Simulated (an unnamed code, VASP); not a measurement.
**InB2 in VASP and in the unnamed code**

File INCAR:

```
PREC     = Accurate       # precision mode
ENCUT    = 600            # plane-wave cutoff, eV
EDIFF    = 1E-6           # SCF threshold, eV
ISMEAR   = 0              # smearing method
SIGMA    = 0.1            # smearing width, eV
LREAL    = F              # projectors in reciprocal space
LASPH    = T              # aspherical terms in the spheres
NELM     = 80             # most SCF steps
ALGO     = Normal         # electronic algorithm
ISIF     = 3              # what is computed and relaxed
LWAVE    = F              # write WAVECAR
LCHARG   = F              # write CHGCAR
GGA      = PE             # functional
IBRION   = 2              # ionic algorithm
NSW      = 100            # ionic steps
EDIFFG   = -0.01          # ionic threshold
```

KPOINTS

```
regular mesh
0
Gamma
  12 12 12
```

The input POSCAR:

```
InB2
1.0
    1.9406547706      1.1204375542      3.2816702987
   -1.9406547706      1.1204375542      3.2816702987
    0.0000000000     -2.2408751085      3.2816702987
In B
1 2
Direct
    0.0000000000      0.0000000000      0.0000000000
    0.4184229526      0.4184229526      0.4184229526
    0.5815770474      0.5815770474      0.5815770474
```

Input for the unnamed code:

```yaml
crystal:
  lattice:
    - [1.9406547706, 1.1204375542, 3.2816702987]
    - [-1.9406547706, 1.1204375542, 3.2816702987]
    - [0.0, -2.2408751085, 3.2816702987]
  atoms:
    - { symbol: In, position: [0.0, 0.0, 0.0] }
    - { symbol: B, position: [0.4184229526, 0.4184229526, 0.4184229526] }
    - { symbol: B, position: [0.5815770474, 0.5815770474, 0.5815770474] }
basis:
  ecutwfc: 420
kpoints:
  mp_grid: { grid: [12, 12, 12] }
hamiltonian:
  xc: pbe
scf:
  occupations: { method: gaussian, width: 0.1 }
output:
  forces: true
  stress: true
  eigenvalues: true
  write_density: true
  write_potential: true
  elf: true
  volumetric_format: npy
relax:
  adjacent_minimum: "off"
  f_tol: 0.01
  max_steps: 80
  cell: { stress_tol: 0.05 }
```

Alike in both runs: task relaxation of cell and atoms; functional PBE; k mesh 12 × 12 × 12; occupations gaussian, width 0.1 eV; no spin polarisation.

```csv
,VASP,unnamed code
version,VASP 6.6.1,unnamed code
potentials or method,"VASP PAW PBE potentials, release 64 (In_d, B)","scalar-relativistic, plane waves, PAW"
plane-wave cutoff (eV),600,420
valence electrons in the cell,19,19
```

```tsv
	VASP	unnamed code	unnamed code less VASP
gap on the k mesh at the Fermi level, each at its own relaxed structure (eV)	none	none	-
relaxed volume (Å³/atom)	14.26	14.26	+0.006
relaxed length of the cell vector where the two differ most in proportion (Å)	3.977	3.977	+0.0003
```

A gap of «none» marks a metal or a gap that the smearing closes.

Cost of the runs:

|  | VASP | unnamed code |
| --- | --- | --- |
| wall time | not given | 35 s |
| run on | 1 core | 1 thread |
| processor | Intel Xeon 8259CL | Arm Neoverse V1 |
| launch command | `mpirun -np 1 vasp_std > vasp.out` | `dft run input.yaml --threads 1 --pin off --max-ram 2560MiB --backend cpu --events-out ev --progress --plain --runs-dir out` |

Each time is that of a single run on a host shared with other jobs, which can slow it. The unnamed code's time covers its whole relaxation, of 5 steps. The unnamed code was a development build.
